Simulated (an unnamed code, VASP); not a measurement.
One calculation of MgSnN, two programs

File INCAR:

```
ALGO = Normal
EDIFF = 1E-6
ENCUT = 600
GGA = PE
GGA_COMPAT = F
ISIF = 2
ISMEAR = 0
LASPH = T
LCHARG = F
LREAL = F
LWAVE = F
NBANDS = 18
NELM = 120
PREC = Accurate
SIGMA = 0.1
```

File KPOINTS:

```
k-points
0
Gamma
  6 6 4
```

POSCAR

```
MgSnN
1.0
    4.4892048300      0.0000000000      0.0000000000
   -2.2446024200      3.8877654300      0.0000000000
    0.0000000000      0.0000000000      4.2287879500
Mg Sn N
1 1 1
Direct
    0.0000000000      0.0000000000      0.5000000000
    0.6666666700      0.3333333300      0.0000000000
    0.6666666700      0.3333333300      0.5000000000
```

Input for the unnamed code:

```yaml
crystal:
  lattice:
    - [4.48920483, 0.0, 0.0]
    - [-2.24460242, 3.88776543, 0.0]
    - [0.0, 0.0, 4.22878795]
  atoms:
    - { symbol: Mg, position: [0.0, 0.0, 0.5] }
    - { symbol: Sn, position: [0.66666667, 0.33333333, 0.0] }
    - { symbol: "N", position: [0.66666667, 0.33333333, 0.5] }
basis:
  ecutwfc: 420
kpoints:
  mp_grid: { grid: [6, 6, 4] }
hamiltonian:
  xc: pbe
scf:
  occupations: { method: gaussian, width: 0.1 }
  lower_state_search: "off"
output:
  forces: true
  stress: true
  eigenvalues: true
```

Change from the starting cell: species swapped into the LiNiN type (P-6m2, No. 187).

Alike in both runs: task single point; functional PBE; k mesh 6 × 6 × 4; occupations gaussian, width 0.1 eV; no spin polarisation.

|  | VASP | unnamed code |
| --- | --- | --- |
| version | VASP 6.6.1 | unnamed code |
| potentials or method | VASP PAW PBE potentials, release 64 (Mg, Sn_d, N), cutoff 600 eV | scalar-relativistic, plane waves, PAW |
| valence electrons in the cell | 21 | 29 |

The unnamed code gave:

- gap on the k mesh at the Fermi level (eV): none
- pressure (GPa): -4.5
- traceless stress, the component that is largest in VASP (GPa): 14.21

Question: What did VASP give for the same quantities?

Answer: gap on the k mesh at the Fermi level (eV): none; pressure (GPa): -4.6; traceless stress, the component that is largest in VASP (GPa): 14.33.

A gap of «none» marks a metal or a gap that the smearing closes. With one functional, cell and mesh, what is left measures potentials, basis and numerics. VASP's potentials hold 21 valence electrons a cell and the unnamed code's 29, so a difference there can come from the potentials and not from the codes.

The k mesh is coarse, so the values compare programs but aren't converged.

Cost of the runs:

- unnamed code: 2.6 s of wall time on 1 thread of an Arm Neoverse V2, started by `dft run input.yaml --threads 1 --pin off --max-ram 2560MiB --backend cpu --events-out ev --progress --plain --runs-dir out`.

Each time is that of a single run on a host shared with other jobs, which can slow it. A time includes anything else that the run computed. The unnamed code was a development build. These times show the scale of the cost.
